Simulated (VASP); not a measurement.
Write the native input for VASP 6.6.1 that does the following.

```
Task                   : single point
Functional             : revPBE
Dispersion             : D3(BJ)
Potentials or basis    : VASP PAW PBE potentials, release 64 (Zr_sv, O, F, H)
Cutoff                 : 520 eV
k mesh                 : 1 × 1 × 1
Occupations            : gaussian, width 0.03 eV
Spin                   : no spin polarisation
Dipole correction      : no
Further INCAR settings : LREAL = Auto; ALGO = Normal; EDIFF = 1e-06; NBANDS = 254; NELMDL = -8
```

The structure of Zr18HO36F lies in POSCAR:

```
Zr18HO36F
1.0
   10.7975210000      0.0000000000      0.0000000000
    5.3987600000      9.3509270000      0.0000000000
    0.0000000000      0.0000000000     19.9080690000
Zr O F H
18 36 1 1
Direct
    0.8888890000      0.2222220000      0.1624810000
    0.2222220000      0.2222220000      0.1624810000
    0.5555560000      0.2222220000      0.1624810000
    0.8888890000      0.5555560000      0.1624810000
    0.2222220000      0.5555560000      0.1624810000
    0.5555560000      0.5555560000      0.1624810000
    0.8888890000      0.8888890000      0.1624810000
    0.2222220000      0.8888890000      0.1624810000
    0.5555560000      0.8888890000      0.1624810000
   -0.0000487200     -0.0006965700      0.3053247300
    0.3330881100     -0.0002435700      0.3052988500
    0.6667238600      0.0003757300      0.3050564800
    0.0006480200      0.3336778700      0.3052614200
    0.3336965500      0.3334060100      0.3050561300
    0.6679168900      0.3345975400      0.3067334400
   -0.0002508100      0.6664356700      0.3050738700
    0.3326135900      0.6666322400      0.3053243200
    0.6670014500      0.6673167300      0.3052624200
    0.1107902800      0.4441192900      0.3450866500
    0.4403927100      0.4446648500      0.3452039800
    0.7799916300      0.4466596400      0.3431799900
    0.1112621800      0.7779183200      0.3453024800
    0.4442949900      0.7782203700      0.3448641800
    0.7774614200      0.7774494500      0.3450863800
    0.1115543700      0.1109535600      0.3448639800
    0.4449932500      0.1116477100      0.3455716900
    0.7780060900      0.1070542100      0.3452025000
    0.0000000000      0.0000000000      0.1993840000
    0.3333330000      0.0000000000      0.1993840000
    0.6666670000      0.0000000000      0.1993840000
    0.0000000000      0.3333330000      0.1993840000
    0.3333330000      0.3333330000      0.1993840000
    0.6666670000      0.3333330000      0.1993840000
    0.0000000000      0.6666670000      0.1993840000
    0.3333330000      0.6666670000      0.1993840000
    0.6666670000      0.6666670000      0.1993840000
    0.8879405700      0.2217607700      0.2686435600
    0.2227506400      0.2218674600      0.2678071500
    0.5561399300      0.2228071300      0.2682010100
    0.8897435800      0.5564057600      0.2674235700
    0.2212260000      0.5561567800      0.2677111600
    0.5550915600      0.5546070200      0.2686435100
    0.8894942300      0.8878892800      0.2677111900
    0.2220632800      0.8887266400      0.2679520800
    0.5552046400      0.8894151800      0.2678058000
    0.7777780000      0.7777780000      0.1255770000
    0.1111110000      0.7777780000      0.1255770000
    0.4444440000      0.7777780000      0.1255770000
    0.7777780000      0.1111110000      0.1255770000
    0.1111110000      0.1111110000      0.1255770000
    0.4444440000      0.1111110000      0.1255770000
    0.7777780000      0.4444440000      0.1255770000
    0.1111110000      0.4444440000      0.1255770000
    0.4444440000      0.4444440000      0.1255770000
    0.6703855300      0.3370462400      0.4388431800
    0.6214448900      0.2881083900      0.4490514300
```

The input as run:

INCAR

```
SYSTEM = Zr18HO36F
PREC = Accurate ; ENCUT = 520
EDIFF = 1E-6 ; ISMEAR = 0
SIGMA = 0.03 ; LREAL = Auto
LASPH = .TRUE. ; NELM = 120
ALGO = Normal ; ISIF = 2
LWAVE = .FALSE. ; LCHARG = .FALSE.
GGA = RE ; IVDW = 12
NBANDS = 254 ; GGA_COMPAT = .FALSE.
NELMDL = -8
```

KPOINTS

```
regular mesh
0
G
  1 1 1
  0 0 0
```

Potentials or basis: VASP PAW PBE potentials, release 64 (Zr_sv, O, F, H).

Launch:

```sh
$ cat potpaw_PBE.64/Zr_sv/POTCAR potpaw_PBE.64/O/POTCAR potpaw_PBE.64/F/POTCAR potpaw_PBE.64/H/POTCAR > POTCAR
$ mpirun -np 1 vasp_gam > vasp.out
```

Results of the run:

```yaml
Largest_force: 0.650 eV/Å
Band_gap_on_the_k_mesh: 3.90 eV
Dispersion_energy_per_atom: -0.323 eV
```

Caveat: the k points lie up to 0.67 Å⁻¹ apart; there is no dipole correction, which matters where the two faces differ; the PAW data sets were made with another functional, which shifts forces and pressure a little.

It took 63 min on 1 thread of Intel Xeon 8259CL (shared host), peak memory 1.7 GiB.
